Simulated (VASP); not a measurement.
A run of VASP 6.6.1:

Contents of INCAR:

```
ALGO = Normal
DIPOL = 0.5 0.5 0.500
EDIFF = 1E-6
ENCUT = 520
GGA = PE
IDIPOL = 3
ISIF = 2
ISMEAR = -1
LASPH = True
LCHARG = False
LDIPOL = True
LREAL = False
LWAVE = False
NBANDS = 28
NELM = 80
PREC = Accurate
SIGMA = 0.1
```

KPOINTS

```
k-points
0
Gamma
  10 10 1
```

The input POSCAR:

```
Mo
1.0
    4.4701026544      0.0000000000      0.0000000000
   -2.2350513272      3.8712224563      0.0000000000
    0.0000000000      0.0000000000      9.8680000000
Mo
3
Direct
    0.1666666667      0.3333333333      0.4560181797
    0.5000000000      1.0000000000      0.5000000062
    0.8333333333      0.6666666667      0.5439818203
```

Potentials or basis: VASP PAW PBE potentials, release 64 (Mo_sv).

Run with:

```sh
$ cat potpaw_PBE.64/Mo_sv/POTCAR > POTCAR
$ mpirun -np 1 vasp_std > vasp.out
```

Hardware: 1 thread of Intel(R) Xeon(R) 6975P-C (Granite Rapids), on a shared host.

Q: Estimate the wall time of this run.

A: It took 34 s on 1 thread of Intel(R) Xeon(R) 6975P-C (Granite Rapids), with other jobs on the host, peak memory 0.31 GiB. Counts: scf iterations 16, k points 14.
